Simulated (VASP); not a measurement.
Input of a VASP 6.6.1 run:

The input INCAR:

```
SYSTEM = Sr3Hf
  PREC = Accurate
  ENCUT = 500
  EDIFF = 1E-6
  ISMEAR = -1
  SIGMA = 0.0125
  LREAL = .False.
  LASPH = .True.
  NELM = 200
  ALGO = Normal
  ISIF = 2
  LWAVE = .False.
  LCHARG = .False.
  ISPIN = 2
  MAGMOM = 1 3 2 1
  LORBIT = 11
  LMAXMIX = 4
  GGA = PE
  NBANDS = 32
  GGA_COMPAT = .False.
```

The input KPOINTS:

```
Automatic mesh
0
Gamma
  4 4 4
  0.5 0.5 0.5
```

The input POSCAR:

```
Sr3Hf
1.0
    4.9568200000      0.0000000000      0.0000000000
    0.0000000000      4.9568200000      0.0000000000
    0.0000000000      0.0000000000      4.9568200000
Sr Hf
3 1
Direct
    0.0000000000      0.5000000000      0.5000000000
    0.5000000000      0.0000000000      0.5000000000
    0.5000000000      0.5000000000      0.0000000000
    0.0000000000      0.0000000000      0.0000000000
```

Potentials or basis: VASP PAW PBE potentials, release 64 (Sr_sv, Hf_pv).

Launch:

```console
$ cat potpaw_PBE.64/Sr_sv/POTCAR potpaw_PBE.64/Hf_pv/POTCAR > POTCAR
$ mpirun -np 1 vasp_std > vasp.out
```

Task: Predict the net moment.

Result: 1.25 μB per cell.

Task: Estimate the pressure.

Result: 9.2 GPa.

Task: What does it give for the site moments?

Result: Sr +0.05; Hf +0.54 μB.

Caveat: the cell stands under pressure.

The PBE single point behind this (4 atoms in its input) took 1.7 min of wall time on one MPI rank of Intel Xeon (Emerald Rapids). The host was shared with other jobs, which can slow a run.
